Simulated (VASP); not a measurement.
A run of VASP 6.6.1 is set up as follows.

Contents of INCAR:

```
SYSTEM = N
ALGO = Normal
EDIFF = 1E-6
ENCUT = 600
GGA = PS
GGA_COMPAT = .FALSE.
ISIF = 2
ISMEAR = -1
LASPH = .TRUE.
LCHARG = .FALSE.
LREAL = .FALSE.
LWAVE = .FALSE.
NBANDS = 8
NELM = 120
PREC = Accurate
SIGMA = 0.05
```

Contents of KPOINTS:

```
k-points
0
G
  16 16 16
  0 0 0
```

The input POSCAR:

```
N
1.0
   -1.2185169242      1.2185169242      1.2185169242
    1.2185169242     -1.2185169242      1.2185169242
    1.2185169242      1.2185169242     -1.2185169242
N
1
Direct
    0.0000000000      0.0000000000      0.0000000000
```

Potentials or basis: VASP PAW PBE potentials, release 64 (N).

Command:

```bash
$ cat potpaw_PBE.64/N/POTCAR > POTCAR
$ mpirun -np 1 vasp_std > vasp.out
```

Q: What does it give for the pressure?

A: -10.5 GPa.

Caveat: the PAW data sets were made with another functional, which shifts forces and pressure a little.

The PBEsol single point behind this took 11 s on one MPI rank of Intel Xeon 8259CL. The host was shared with other jobs, which can slow a run.
